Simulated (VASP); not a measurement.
A run of VASP 6.6.1:

INCAR

```
PREC = Accurate
ENCUT = 520
EDIFF = 1E-6
ISMEAR = -1
SIGMA = 0.02
LREAL = False
LASPH = True
NELM = 60
ALGO = Normal
ISIF = 2
LWAVE = False
LCHARG = True
GGA = PE
LELF = True
LVHAR = True
NBANDS = 46
```

Contents of KPOINTS:

```
regular mesh
0
Gamma
  6 6 2
```

File POSCAR:

```
Ga4Sb3As
1.0
    4.3067577112      0.0000000000      0.0000000000
   -2.1533788556      3.7297615858      0.0000000000
    0.0000000000      0.0000000000     14.1557880015
As Sb Ga
1 3 4
Direct
    0.6666666667      0.3333333333      0.0001139819
    0.6666666667      0.3333333333      0.4996355127
    0.3333333333      0.6666666667      0.7560211921
    0.3333333333      0.6666666667      0.2431944255
    0.6666666667      0.3333333333      0.8232118151
    0.6666666667      0.3333333333      0.3095527889
    0.3333333333      0.6666666667      0.5664337877
    0.3333333333      0.6666666667      0.0518364960
```

Potentials or basis: VASP PAW PBE potentials, release 64 (As, Sb, Ga_d).

Command:

```sh
$ cat potpaw_PBE.64/As/POTCAR potpaw_PBE.64/Sb/POTCAR potpaw_PBE.64/Ga_d/POTCAR > POTCAR
$ mpirun -np 1 vasp_std > vasp.out
```

Hardware: 1 thread of Intel(R) Xeon(R) 6975P-C (Granite Rapids), on a shared host.

Task: Estimate the wall time of this run.

Result: Wall time 100 s on 1 thread of Intel(R) Xeon(R) 6975P-C (Granite Rapids) (shared host), peak memory 0.39 GiB. Counts: scf iterations 15, k points 14.
